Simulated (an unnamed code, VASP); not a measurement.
## One calculation of PbS, two programs

Contents of INCAR:

```
SYSTEM = PbS
PREC = Accurate
ENCUT = 520
EDIFF = 1E-8
ISMEAR = -1
SIGMA = 0.01
LREAL = .FALSE.
LASPH = .TRUE.
NELM = 100
ALGO = Normal
ISIF = 2
LWAVE = .FALSE.
LCHARG = .FALSE.
GGA = PS
LEFG = .TRUE.
NBANDS = 28
```

The input KPOINTS:

```
regular mesh
0
G
  7 7 3
  0 0 0
```

POSCAR

```
PbS
1.0
    2.9260000000     -2.8852975000      0.0002025000
    2.9550000000      2.9147025000      0.0292025000
   -1.0215035500      0.0531462000     11.7038897500
Pb S
2 2
Direct
    0.7756000000      0.7756000000      0.6363800000
    0.2244000000      0.2244000000      0.3636200000
    0.2684000000      0.2684000000      0.5986000000
    0.7316000000      0.7316000000      0.4014000000
```

Input for the unnamed code:

```yaml
crystal:
  lattice:
    - [2.926, -2.8852975, 0.0002025]
    - [2.955, 2.9147025, 0.0292025]
    - [-1.02150355, 0.0531462, 11.70388975]
  atoms:
    - { symbol: Pb, position: [0.7756, 0.7756, 0.63638] }
    - { symbol: Pb, position: [0.2244, 0.2244, 0.36362] }
    - { symbol: S, position: [0.2684, 0.2684, 0.5986] }
    - { symbol: S, position: [0.7316, 0.7316, 0.4014] }
kpoints:
  mp_grid: { grid: [7, 7, 3] }
scf:
  occupations: { method: fermi_dirac, width: 0.01 }
hamiltonian:
  xc: pbesol
  pseudopotentials: { kind: all_electron, datasets: crystal }
output:
  forces: true
  stress: true
  eigenvalues: true
  efg: { contact_densities: true }
```

Change from the starting cell: equal xy, yz and zx shear strains of +1 %, crystal datasets.

Alike in both runs: task electric field gradients; functional PBEsol; k mesh 7 × 7 × 3; occupations fermi-dirac, width 0.01 eV; no spin polarisation.

|  | VASP | unnamed code |
| --- | --- | --- |
| version | VASP 6.6.1 | unnamed code |
| potentials or method | VASP PAW PBE potentials, release 64 (Pb_d, S), cutoff 520 eV | all-electron PAW with datasets made for the slab, scalar-relativistic |

```csv
,VASP,unnamed code,unnamed code less VASP
gap on the k mesh at the Fermi level (eV),1.27,1.28,+0.003
rms of the force components (eV/Å),0.287,0.287,-0.0001
size of Vzz on the site where it differs most (V/Å²),127.3,117.8,-9.44
```

VASP's potentials were made for PBE, not for PBEsol. Atom by atom the forces differ by 0.001 eV/Å (rms over components). The unnamed code ran all-electron here, and VASP with PAW potentials.

Spin-orbit coupling is off throughout.

Run times:

|  | unnamed code | VASP |
| --- | --- | --- |
| wall time | 32 s | not given |
| run on | 1 thread | 1 core |
| processor | Arm Neoverse V2 | Intel Xeon 8259CL |
| launch command | `dft run input.yaml --threads 1 --pin off --max-ram 6144MiB --backend cpu --events-out ev --progress --plain --runs-dir out` | `mpirun -np 1 vasp_std > vasp.out` |

Each run was timed once on a shared host, so it is rough. A time includes anything else that the run computed. The unnamed code was a development build.
